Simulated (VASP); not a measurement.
# GaP (F-43m) in VASP: single point with PBE

Aim: the single point of GaP with PBE.

Everything below comes from runs of VASP 6.6.1. Logs are shortened: lines on timing, memory, paths and dates and some standing lists are left out, and cuts for length are marked.

### 1 The cell of the first run

The structure is cubic, space group F-43m (No. 216). The conventional cell has a = 5.451 Å, b = 5.451 Å, c = 5.451 Å, α = 90.00°, β = 90.00°, γ = 90.00°. Ga (site symmetry -43m) has 4 P at 2.36 Å within 3.1 Å. Within 3.1 Å of P (site symmetry -43m) lie 4 Ga at 2.36 Å.

### 2 Single point, PBE

INCAR reads:

```
SYSTEM = GaP
ALGO = Normal ; EDIFF = 1E-6
ENCUT = 500 ; GGA = PE
GGA_COMPAT = .False. ; ISIF = 2
ISMEAR = 0 ; LASPH = .True.
LCHARG = .False. ; LREAL = .False.
LWAVE = .False. ; NBANDS = 16
NELM = 120 ; PREC = Accurate
SIGMA = 0.01
```

KPOINTS reads:

```
k-points
0
Gamma
  4 4 4
  0 0 0
```

POSCAR reads:

```
GaP
1.0
    0.0000000000      2.7252500000      2.7252500000
    2.7252500000      0.0000000000      2.7252500000
    2.7252500000      2.7252500000      0.0000000000
Ga P
1 1
Direct
    0.0000000000      0.0000000000      0.0000000000
    0.7500000000      0.7500000000      0.7500000000
```

Potentials or basis: VASP PAW PBE potentials, release 64 (Ga_d, P).

Started as:

```bash
cat potpaw_PBE.64/Ga_d/POTCAR potpaw_PBE.64/P/POTCAR > POTCAR
mpirun -np 1 vasp_std > vasp.out
```

OUTCAR:

```text
SYSTEM = GaP
   EDIFF = 1E-6
   ENCUT = 500
   GGA = PE
   ISIF = 2
   ISMEAR = 0
   LASPH = .True.
   LREAL = .False.
   NELM = 120
   PREC = Accurate

 ion  position               nearest neighbor table
   1  0.000  0.000  0.000-   2 2.36   2 2.36   2 2.36   2 2.36
   2  0.750  0.750  0.750-   1 2.36   1 2.36   1 2.36   1 2.36

  LATTYP: Found a face centered cubic cell.
 ALAT       =     5.4505000000

  Lattice vectors:

 A1 = (   0.0000000000,   2.7252500000,   2.7252500000)
 A2 = (   2.7252500000,   0.0000000000,   2.7252500000)
 A3 = (   2.7252500000,   2.7252500000,   0.0000000000)

Analysis of symmetry for initial positions (statically):
=====================================================================
 Subroutine PRICEL returns:
 Original cell was already a primitive cell.

 Routine SETGRP: Setting up the symmetry group for a
 face centered cubic supercell.

 Subroutine GETGRP returns: Found 24 space group operations
 (whereof 24 operations were pure point group operations)
 out of a pool of 48 trial point group operations.

The static configuration has the point symmetry T_d .

Analysis of symmetry for dynamics (positions and initial velocities):
=====================================================================
 Subroutine PRICEL returns:
 Original cell was already a primitive cell.

 Routine SETGRP: Setting up the symmetry group for a
 face centered cubic supercell.

 Subroutine GETGRP returns: Found 24 space group operations
 (whereof 24 operations were pure point group operations)
 out of a pool of 48 trial point group operations.

The dynamic configuration has the point symmetry T_d .

 Subroutine INISYM returns: Found 24 space group operations
 (whereof 24 operations are pure point group operations),
 and found     1 'primitive' translations

----------------------------------------------------------------------------------------

                                     Primitive cell

  volume of cell :      40.4808

  direct lattice vectors                    reciprocal lattice vectors
     0.000000000  2.725250000  2.725250000    -0.183469406  0.183469406  0.183469406
     2.725250000  0.000000000  2.725250000     0.183469406 -0.183469406  0.183469406
     2.725250000  2.725250000  0.000000000     0.183469406  0.183469406 -0.183469406

  length of vectors
     3.854085511  3.854085511  3.854085511     0.317778334  0.317778334  0.317778334

[... 62 lines left out ...]
   NELM   =    120;   NELMIN=  2; NELMDL= -5     # of ELM steps
   EDIFF  = 0.1E-05   stopping-criterion for ELM
   LREAL  =      F    real-space projection
   EDIFFG = 0.1E-04   stopping-criterion for IOM
   NSW    =      0    number of steps for IOM
   IBRION =     -1    ionic relax: 0-MD 1-quasi-New 2-CG
   NFREE  =      0    steps in history (QN), initial steepest desc. (CG)
   ISIF   =      2    stress and relaxation
   ISYM   =      2    0-nonsym 1-usesym 2-fastsym
   POTIM  = 0.5000    time-step for ionic-motion
   TEBEG  =    0.0;   TEEND  =   0.0 temperature during run
   PSTRESS=    0.0 pullay stress
   NELECT =      18.0000    total number of electrons
   NUPDOWN=      -1.0000    fix difference up-down
   EMIN   =  10.00;   EMAX   =-10.00  energy-range for DOS
   EFERMI =   0.00;   METHOD = LEGACY
   ISMEAR =     0;   SIGMA  =   0.01  broadening in eV -4-tet -1-fermi 0-gaus
   EFERMI_NEDOS =   21; number of points for ismear=-14 and -15
   IALGO  =     38    algorithm
   IMIX   =      4    mixing-type and parameters
     AMIX     =   0.40;   BMIX     =  1.00
     AMIX_MAG =   1.60;   BMIX_MAG =  1.00
  volume/ion in A,a.u.               =      20.24       136.59
  Fermi-wavevector in a.u.,A,eV,Ry     =   1.249538  2.361284 21.243377  1.561344
  Thomas-Fermi vector in A             =   2.383574
   LORBIT       =      0    0 simple, 1 ext, 2 COOP (PROOUT), +10 PAW based schemes
   GGA     = PE    functional components
   LHFCALC =     F    Hartree Fock is set to
   AEXX    =    0.0000 exact exchange contribution
   IVDW    =     0    specifies the selected vdW correction
   LEPSILON=     F    determine dielectric tensor
   LRPA    =     F    only Hartree local field effects (RPA)
 non-spin polarized calculation
 Gauss-broadening in eV      SIGMA  =   0.01
  energy-cutoff  :      500.00
  volume of cell :       40.48
 maximum number of plane-waves:      1056
   NGX = 13   NGY = 13   NGZ = 13

 number of electron      18.0000016 magnetization

 Free energy of the ion-electron system (eV)
  ---------------------------------------------------
  ext. energy  EPLUGINS =         0.00000000
  ---------------------------------------------------
  free energy    TOTEN  =        -8.97598055 eV

  energy without entropy =       -8.97598055  energy(sigma->0) =       -8.97598055

 E-fermi :   4.7492     XC(G=0):  -9.8107

 val. band max:        4.6988403306   @ k =   0.0000   0.0000   0.0000
 cond. band min:       6.3274109656   @ k =   0.5000   0.5000   0.0000
 fundamental gap:      1.6285706350
 Fermi energy:         4.7492405892

 k-point     1 :       0.0000    0.0000    0.0000
  band No.  band energies     occupation
      1      -9.8992      2.00000
      2      -9.8992      2.00000
      3      -9.8992      2.00000
      4      -9.8009      2.00000
      5      -9.8009      2.00000
      6      -7.8014      2.00000
[... 129 lines left out ...]
      3      -9.8398      2.00000
      4      -9.8159      2.00000
      5      -9.7921      2.00000
      6      -4.7313      2.00000
[... 8 lines left out ...]
     15      16.5831      0.00000
     16      18.4185      0.00000

------------------------ aborting loop because EDIFF is reached ----------------------------------------

  FORCE on cell =-STRESS in cart. coord.  units (eV):
  Direction    XX          YY          ZZ          XY          YZ          ZX
  --------------------------------------------------------------------------------------
  -------------------------------------------------------------------------------------
  Total        0.7175043      0.7175043      0.7175043     -0.0000000     -0.0000000      0.0000000
  in kB       28.3978895     28.3978895     28.3978895     -0.0000000     -0.0000000      0.0000000
  external PRESSURE =      28.3978895 kB  Pullay stress =       0.0000000 kB

 VOLUME and BASIS-vectors are now :
 -----------------------------------------------------------------------------
  energy-cutoff  :      500.00
  volume of cell :       40.48
      direct lattice vectors                 reciprocal lattice vectors
     0.000000000  2.725250000  2.725250000    -0.183469406  0.183469406  0.183469406
     2.725250000  0.000000000  2.725250000     0.183469406 -0.183469406  0.183469406
     2.725250000  2.725250000  0.000000000     0.183469406  0.183469406 -0.183469406

 POSITION                                       TOTAL-FORCE (eV/Angst)
 -----------------------------------------------------------------------------------
      0.00000      0.00000      0.00000         0.000000      0.000000     -0.000000
      4.08788      4.08788      4.08788        -0.000000     -0.000000      0.000000
 -----------------------------------------------------------------------------------
    total drift:                               -0.000001     -0.000001     -0.000001

  FREE ENERGIE OF THE ION-ELECTRON SYSTEM (eV)
  ---------------------------------------------------
  free  energy   TOTEN  =        -8.9759805505 eV

  energy  without entropy=       -8.9759805505  energy(sigma->0) =       -8.97598055
```

OSZICAR:

```text
N       E                     dE             d eps       ncg     rms          rms(c)
DAV:   1     0.835312933047E+02    0.83531E+02   -0.89010E+03   256   0.166E+03
DAV:   2    -0.281714662729E+01   -0.86348E+02   -0.82557E+02   304   0.307E+02
DAV:   3    -0.916567978176E+01   -0.63485E+01   -0.63266E+01   304   0.665E+01
DAV:   4    -0.927191273502E+01   -0.10623E+00   -0.10619E+00   304   0.951E+00
DAV:   5    -0.927414133181E+01   -0.22286E-02   -0.22285E-02   344   0.120E+00    0.428E+00
DAV:   6    -0.900489988198E+01    0.26924E+00   -0.40120E-01   392   0.108E+01    0.286E+00
DAV:   7    -0.897433250656E+01    0.30567E-01   -0.10489E-01   336   0.217E+00    0.115E+00
DAV:   8    -0.897527228017E+01   -0.93977E-03   -0.15532E-02   312   0.148E+00    0.209E-01
DAV:   9    -0.897580613125E+01   -0.53385E-03   -0.15123E-03   312   0.538E-01    0.825E-02
DAV:  10    -0.897589600159E+01   -0.89870E-04   -0.12845E-04   360   0.123E-01    0.410E-02
DAV:  11    -0.897598089706E+01   -0.84895E-04   -0.11435E-04   304   0.904E-02    0.509E-03
DAV:  12    -0.897598055052E+01    0.34654E-06   -0.32464E-06   304   0.236E-02
   1 F= -.89759806E+01 E0= -.89759806E+01  d E =-.245682E-14
```

Run time: 5.2 s. Hardware: 1 thread of Intel Xeon Platinum 8375C at 2.90GHz (Ice Lake), shared host; peak memory 0.15 GiB.

Results:

```yaml
Free_energy: -8.9760 eV
Pressure: 2.8 GPa
Band_gap_on_the_k_mesh: 1.63 eV (least direct gap 1.82 eV)
```

Levels at points of the mesh, in eV from the valence-band top:
```csv
k point,band 5,band 6,band 7,band 8,band 9,band 10,band 11,band 12,band 13,band 14
"(0.00, 0.00, 0.00)",-14.50,-12.50,0.00,0.00,0.00,1.82,3.86,3.86,3.86,8.79
"(0.50, 0.00, 0.00)",-14.49,-10.43,-6.65,-1.12,-1.12,1.65,4.69,4.69,8.27,10.89
"(0.50, 0.50, 0.00)",-14.48,-9.52,-6.78,-2.69,-2.69,1.63,1.80,10.58,10.58,11.20
```

Caveat: the k points lie up to 0.50 Å⁻¹ apart. A k mesh can miss the band edges.
